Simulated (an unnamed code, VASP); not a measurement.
## Two plane-wave programs on Te2Mo

The input INCAR:

```
ALGO     = Normal         # electronic algorithm
EDIFF    = 1E-6           # SCF threshold, eV
ENCUT    = 520            # plane-wave cutoff, eV
GGA      = PE             # functional
ISIF     = 2              # what is computed and relaxed
ISMEAR   = -1             # smearing method
LASPH    = T              # aspherical terms in the spheres
LCHARG   = T              # write CHGCAR
LELF     = T              # ELF
LREAL    = F              # projectors in reciprocal space
LVHAR    = T            
LWAVE    = F              # write WAVECAR
NBANDS   = 64             # bands
NELM     = 80             # most SCF steps
PREC     = Accurate       # precision mode
SIGMA    = 0.05           # smearing width, eV
```

The input KPOINTS:

```
k-points
0
Gamma
  4 8 2
```

File POSCAR:

```
Te2Mo
1.0
    6.2875154984      0.0000000000      0.0000000000
    0.0000000000      3.4457174193      0.0000000000
   -0.9404401904      0.0000000000     13.7348181532
Te Mo
8 4
Direct
    0.9437000000      0.7500000000      0.6045000000
    0.0563000000      0.2500000000      0.3955000000
    0.9030000000      0.2500000000      0.8514000000
    0.0970000000      0.7500000000      0.1486000000
    0.4112000000      0.7500000000      0.8955000000
    0.5888000000      0.2500000000      0.1045000000
    0.4432000000      0.2500000000      0.6484000000
    0.5568000000      0.7500000000      0.3516000000
    0.8167000000      0.7500000000      0.9926000000
    0.1833000000      0.2500000000      0.0074000000
    0.6819000000      0.2500000000      0.4934000000
    0.3181000000      0.7500000000      0.5066000000
```

The input input.yaml:

```yaml
crystal:
  lattice:
    - [6.2875154984, 0.0, 0.0]
    - [0.0, 3.4457174193, 0.0]
    - [-0.9404401904, 0.0, 13.7348181532]
  atoms:
    - { symbol: Te, position: [0.9437, 0.75, 0.6045] }
    - { symbol: Te, position: [0.0563, 0.25, 0.3955] }
    - { symbol: Te, position: [0.903, 0.25, 0.8514] }
    - { symbol: Te, position: [0.097, 0.75, 0.1486] }
    - { symbol: Te, position: [0.4112, 0.75, 0.8955] }
    - { symbol: Te, position: [0.5888, 0.25, 0.1045] }
    - { symbol: Te, position: [0.4432, 0.25, 0.6484] }
    - { symbol: Te, position: [0.5568, 0.75, 0.3516] }
    - { symbol: Mo, position: [0.8167, 0.75, 0.9926] }
    - { symbol: Mo, position: [0.1833, 0.25, 0.0074] }
    - { symbol: Mo, position: [0.6819, 0.25, 0.4934] }
    - { symbol: Mo, position: [0.3181, 0.75, 0.5066] }
hamiltonian:
  xc: pbe
  pseudopotentials: { kind: paw, core: small }
kpoints:
  mp_grid: { grid: [4, 8, 2] }
scf:
  occupations: { method: fermi_dirac, width: 0.05 }
output:
  forces: true
  stress: true
  eigenvalues: true
  write_density: true
  write_potential: true
  elf: true
  volumetric_format: npy
```

Alike in both runs: task single point; functional PBE; k mesh 4 × 8 × 2; occupations fermi-dirac, width 0.05 eV; no spin polarisation.

|  | VASP | unnamed code |
| --- | --- | --- |
| version | VASP 6.6.1 | unnamed code |
| potentials or method | VASP PAW PBE potentials, release 64 (Te, Mo_sv) | unnamed-code PAW |
| plane-wave cutoff (eV) | 520 | 420 |
| valence electrons in the cell | 104 | 184 |

```tsv
	VASP	unnamed code	unnamed code less VASP
gap on the k mesh at the Fermi level (eV)	none	none	-
pressure (GPa)	4.7	4.7	0.00
traceless stress, the component that is largest in VASP (GPa)	0.36	0.34	-0.020
rms of the force components (eV/Å)	0.176	0.172	-0.0039
```

Atom by atom the forces differ by 0.006 eV/Å (rms over components). A gap of «none» marks a metal or a gap that the smearing closes. With one functional, cell and mesh, what is left measures potentials, basis and numerics. VASP's potentials hold 104 valence electrons a cell and the unnamed code's 184, so a difference there can come from the potentials and not from the codes.

Neither program's run includes spin-orbit coupling.

How long it took:

|  | VASP | unnamed code |
| --- | --- | --- |
| wall time | not given | 43 s |
| run on | 1 core | 2 threads |
| processor | Intel Xeon 6975P-C (Granite Rapids) | Arm Neoverse V1 |
| launch command | `mpirun -np 1 vasp_std > vasp.out` | `dft run input.yaml --threads 2 --pin off --max-ram 5120MiB --backend cpu --events-out ev --progress --plain --runs-dir out` |

Each time is that of a single run on a host shared with other jobs, which can slow it. A time includes anything else that the run computed. The unnamed code was a development build. These times show the scale of the cost.
